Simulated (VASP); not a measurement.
LiH2RhC:

```
Li H Rh C
1.0
     4.17877    0.00000    0.00000
     0.00000    4.17877    0.00000
     0.00000    0.00000    4.17877
Li H Rh C
1 2 1 1
Direct
  0.50000 0.50000 0.50000
  0.50000 0.00000 0.00000
  0.00000 0.50000 0.00000
  0.00000 0.00000 0.00000
  0.00000 0.00000 0.50000
```

| Property | Result |
| --- | --- |
| Program | VASP 6.6.1 |
| Task | relaxation of cell and atoms |
| Functional | PBE |
| Potentials or basis | VASP PAW PBE potentials, release 64 (Li_sv, H, Rh_pv, C) |
| Cutoff | 600 eV |
| k mesh | 4 × 4 × 4 |
| Occupations | gaussian, width 0.1 eV |
| Spin | no spin polarisation |

At the start: pressure -20.7 GPa; volume 14.59 Å³/atom.

How do energy, volume and symmetry change on relaxing?

Over 9 steps the energy falls by 426.3 meV/atom and the volume is 9.59 Å³/atom (-34.3 %); space group P4/mmm (No. 123, to 0.1 Å) before and after.

The path:
```tsv
step	energy change (eV)	largest force (eV/Å)	pressure (GPa)	volume (Å³)
1	0.0000	0.0000	-20.73	72.97
2	-1.3928	0.0000	2.32	54.67
3	-1.4891	0.0000	-4.74	57.42
4	-2.0027	0.0000	-2.04	51.28
5	-2.1207	0.0000	1.35	47.91
6	-2.1244	0.0000	2.44	47.11
7	-2.1245	0.0000	2.17	47.31
8	-2.1231	0.0000	-2.61	48.62
9	-2.1316	0.0000	-0.11	47.93
```

Final structure:
```yaml
crystal:
  lattice:
    - [3.55133, 0.00000, 0.00000]
    - [0.00000, 3.55133, 0.00000]
    - [0.00000, 0.00000, 3.80027]
  atoms:
    - { symbol: Li, position: [0.50000, 0.50000, 0.50000] }
    - { symbol: H, position: [0.50000, 0.00000, 0.00000] }
    - { symbol: H, position: [0.00000, 0.50000, 0.00000] }
    - { symbol: Rh, position: [0.00000, 0.00000, 0.00000] }
    - { symbol: C, position: [0.00000, 0.00000, 0.50000] }
```

Caveat: the k points lie up to 0.44 Å⁻¹ apart in the final cell, too coarse for converged energies and pressures of a metal; the cutoff is under 1.25 times the usual one of these potentials, so pressure, stress and relaxed cells hold a basis-set (Pulay) error; the volume moved by over 15 % at a fixed basis, so the end points are rough.

Timing: the PBE cell relaxation behind this (5 atoms in its input) took 3.7 min on one MPI rank of Intel Xeon Platinum 8259CL (Skylake/Cascade Lake). The command was `mpirun -np 1 vasp_std > vasp.out`. The host was shared, so the time is rough.
